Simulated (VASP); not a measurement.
Here is a VASP 6.6.1 calculation.

The input INCAR:

```
SYSTEM = WS2
PREC = Accurate ; ENCUT = 520
EDIFF = 1E-7 ; ISMEAR = 0
SIGMA = 0.05 ; LREAL = .FALSE.
LASPH = .TRUE. ; NELM = 60
ALGO = Normal ; ISIF = 2
LWAVE = .FALSE. ; LCHARG = .FALSE.
GGA = PS ; NBANDS = 20
```

Contents of KPOINTS:

```
Automatic mesh
0
G
  12 12 12
  0 0 0
```

Contents of POSCAR:

```
WS2
1.0
    1.4526803535      0.8387053932      6.4098632000
   -1.4526803535      0.8387053932      6.4098632000
    0.0000000000     -1.6774107863      6.4098632000
W S
1 2
Direct
    0.0000000000      0.0000000000      0.0000000000
    0.7503000000      0.7503000000      0.7503000000
    0.5810000000      0.5810000000      0.5810000000
```

Potentials or basis: VASP PAW PBE potentials, release 64 (W_sv, S).

Command:

```console
$ cat potpaw_PBE.64/W_sv/POTCAR potpaw_PBE.64/S/POTCAR > POTCAR
$ mpirun -np 1 vasp_std > vasp.out
```

Task: Predict the band gap on the k mesh.

Result: 1.22 eV (least direct gap 2.08 eV).

Task: Predict the largest force.

Result: 1.189 eV/Å.

Task: Estimate the pressure.

Result: 26.5 GPa.

Stress tensor (GPa, compression positive):
```
34.85  0.00  0.00
 0.00 34.85  0.00
 0.00  0.00  9.71
```

Caveat: the cell differs from its parent crystal (strain -0.080 along x and y, +0.040 along z); the stress differs along the axes, from 10 to 35 GPa; the PAW data sets were made with another functional, which shifts forces and pressure a little; spin-orbit coupling is left out, which moves the levels of the heavy elements. A k mesh can miss the band edges.

Cost: the PBEsol single point behind this (3 atoms in its input) needed 5 min of wall time on one MPI rank of Intel Xeon 6975P-C (Granite Rapids). The host was shared with other jobs, which can slow a run.
